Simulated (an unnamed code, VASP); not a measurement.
One calculation of Be5ZnSe6, two programs

Contents of INCAR:

```
SYSTEM = Be5ZnSe6
  ALGO = Normal
  EDIFF = 1E-7
  EDIFFG = -0.04
  ENCUT = 600
  GGA = PE
  GGA_COMPAT = .False.
  IBRION = 2
  ISIF = 3
  ISMEAR = 0
  LASPH = .True.
  LCHARG = .False.
  LREAL = .False.
  LWAVE = .False.
  NELM = 120
  NELMIN = 4
  NSW = 90
  PREC = Accurate
  SIGMA = 0.1
```

KPOINTS

```
k-points
0
Gamma
  6 6 1
  0 0 0
```

Contents of POSCAR:

```
Be5ZnSe6
1.0
    3.7313964900      0.0000000000      0.0000000000
   -1.8656982500      3.2314841600      0.0000000000
    0.0000000000      0.0000000000     18.2800348800
Be Zn Se
5 1 6
Direct
    0.0000000000      0.0000000000      0.0000000000
    0.6666666700      0.3333333300      0.6666666700
    0.0000000000      0.0000000000      0.5000000000
    0.3333333300      0.6666666700      0.3333333300
    0.6666666700      0.3333333300      0.1666666700
    0.3333333300      0.6666666700      0.8333333300
    0.3333333300      0.6666666700      0.9583333300
    0.6666666700      0.3333333300      0.7916666700
    0.0000000000      0.0000000000      0.6250000000
    0.3333333300      0.6666666700      0.4583333300
    0.6666666700      0.3333333300      0.2916666700
    0.0000000000      0.0000000000      0.1250000000
```

Input for the unnamed code:

```yaml
crystal:
  lattice:
    - [3.73139649, 0.0, 0.0]
    - [-1.86569825, 3.23148416, 0.0]
    - [0.0, 0.0, 18.28003488]
  atoms:
    - { symbol: Be, position: [0.0, 0.0, 0.0] }
    - { symbol: Be, position: [0.66666667, 0.33333333, 0.66666667] }
    - { symbol: Be, position: [0.0, 0.0, 0.5] }
    - { symbol: Be, position: [0.33333333, 0.66666667, 0.33333333] }
    - { symbol: Be, position: [0.66666667, 0.33333333, 0.16666667] }
    - { symbol: Zn, position: [0.33333333, 0.66666667, 0.83333333] }
    - { symbol: Se, position: [0.33333333, 0.66666667, 0.95833333] }
    - { symbol: Se, position: [0.66666667, 0.33333333, 0.79166667] }
    - { symbol: Se, position: [0.0, 0.0, 0.625] }
    - { symbol: Se, position: [0.33333333, 0.66666667, 0.45833333] }
    - { symbol: Se, position: [0.66666667, 0.33333333, 0.29166667] }
    - { symbol: Se, position: [0.0, 0.0, 0.125] }
basis:
  ecutwfc: 420
kpoints:
  mp_grid: { grid: [6, 6, 1] }
hamiltonian:
  xc: pbe
scf:
  occupations: { method: gaussian, width: 0.1 }
  lower_state_search: "off"
output:
  forces: true
  stress: true
  eigenvalues: true
relax:
  adjacent_minimum: "off"
  f_tol: 0.04
  max_steps: 70
  cell: { stress_tol: 0.4 }
```

Alike in both runs: task relaxation of cell and atoms; functional PBE; k mesh 6 × 6 × 1; occupations gaussian, width 0.1 eV; no spin polarisation.

|  | VASP | unnamed code |
| --- | --- | --- |
| version | VASP 6.6.1 | unnamed code |
| potentials or method | VASP PAW PBE potentials, release 64 (Be, Zn, Se) | scalar-relativistic, plane waves, PAW |
| plane-wave cutoff (eV) | 600 | 420 |
| valence electrons in the cell | 58 | 118 |

The unnamed code gave:

| Item | Value |
| --- | --- |
| gap on the k mesh at the Fermi level, each at its own relaxed structure (eV) | 2.12 |
| relaxed volume (Å³/atom) | 18.34 |
| relaxed length of the cell vector where the two differ most in proportion (Å) | 3.724 |

Question: What did VASP give for the same quantities?

Answer: gap on the k mesh at the Fermi level, each at its own relaxed structure (eV): 2.13; relaxed volume (Å³/atom): 18.40; relaxed length of the cell vector where the two differ most in proportion (Å): 3.729.

VASP's potentials hold 58 valence electrons a cell and the unnamed code's 118, so a difference there can come from the potentials and not from the codes.

Run times:

|  | unnamed code | VASP |
| --- | --- | --- |
| wall time | 52 s | not given |
| run on | 1 thread | 1 core |
| processor | Arm Neoverse V2 | virtual AMD Turin |
| launch command | `dft run input.yaml --threads 1 --pin off --max-ram 2560MiB --backend cpu --events-out ev --progress --plain --runs-dir out` | `mpirun -np 1 vasp_std > vasp.out` |

Each time is that of a single run on a host shared with other jobs, which can slow it. The unnamed code's time covers its whole relaxation, of 5 steps. The unnamed code was a development build.
